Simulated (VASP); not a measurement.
Sb, 1 atom in the cell. It takes space group I4/mmm (No. 139, tetragonal). Conventional cell: a = 3.010 Å, b = 3.010 Å, c = 4.910 Å, α = 90.00°, β = 90.00°, γ = 90.00°. Sb (site symmetry 4/mmm) has 12 Sb at 3.01 to 3.25 Å within 4.0 Å.  This cell differs from its parent crystal: zz strain of -1 %.

| Quantity | Value |
| --- | --- |
| Program | VASP 6.6.1 |
| Task | electric field gradients |
| Functional | PBEsol |
| Potentials or basis | VASP PAW PBE potentials, release 64 (Sb) |
| Cutoff | 520 eV |
| k mesh | 13 × 13 × 15 |
| Occupations | fermi-dirac, width 0.03 eV |
| Spin | no spin polarisation |
| Dipole correction | no |
| Further INCAR settings | ALGO = Normal; EDIFF = 1e-08; NBANDS = 8; ISYM = 0 |

Potentials or basis: VASP PAW PBE potentials, release 64 (Sb).

Run with:

```bash
$ cat potpaw_PBE.64/Sb/POTCAR > POTCAR
$ mpirun -np 1 vasp_std > vasp.out
```

Hardware: 1 thread of Intel Xeon 8481C, with other jobs on the host.

Q: Estimate the wall time of this run.

A: It took 110 s on 1 thread of Intel Xeon 8481C (shared host), peak memory 0.33 GiB. Counts: scf iterations 13, k points 1268.
